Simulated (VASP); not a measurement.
Wanted: the native input for a VASP 6.6.1 run.

```yaml
Task: single point
Functional: PBE
Potentials_or_basis: VASP PAW PBE potentials, release 64 (Ge_d, Sb)
Cutoff: 500 eV
k_mesh: 6 × 6 × 4
Occupations: gaussian, width 0.1 eV
Spin: no spin polarisation
Dipole_correction: no
Further_INCAR_settings: ALGO = Normal; EDIFF = 1e-06; NBANDS = 24
```

The structure of Ge2Sb lies in POSCAR:

```
Ge2Sb
1.0
    3.9863990100      0.0000000000      0.0000000000
   -1.9931995000      3.4523228100      0.0000000000
    0.0000000000      0.0000000000      4.1511584300
Ge Sb
2 1
Direct
    0.3333333300      0.6666666700      0.5000000000
    0.6666666700      0.3333333300      0.5000000000
    0.0000000000      0.0000000000      0.0000000000
```

The cell was generated, and may not be a known phase.

These files were run (other wordings do the same):

INCAR

```
SYSTEM = Ge2Sb
PREC = Accurate
ENCUT = 500
EDIFF = 1E-6
ISMEAR = 0
SIGMA = 0.1
LREAL = .False.
LASPH = .True.
NELM = 120
ALGO = Normal
ISIF = 2
LWAVE = .False.
LCHARG = .True.
GGA = PE
LELF = .True.
LVHAR = .True.
NBANDS = 24
GGA_COMPAT = .False.
```

KPOINTS

```
Automatic mesh
0
Gamma
  6 6 4
  0 0 0
```

Potentials or basis: VASP PAW PBE potentials, release 64 (Ge_d, Sb).

Launch:

```bash
$ cat potpaw_PBE.64/Ge_d/POTCAR potpaw_PBE.64/Sb/POTCAR > POTCAR
$ mpirun -np 1 vasp_std > vasp.out
```

It gave:

The pressure is 24.1 GPa and the band gap on the k mesh is zero (an odd number of electrons rules out a gap without spin polarisation).

Caveat: the k points lie up to 0.38 Å⁻¹ apart, too coarse for converged energies and pressures of a metal; spin-orbit coupling is left out, which moves the levels of the heavy elements; an odd number of electrons without spin polarisation forces a metal; a magnetic or distorted state may lie lower.

Run time: 25 s on 1 thread of Intel Xeon 8481C, with other jobs on the host, peak memory 0.18 GiB.
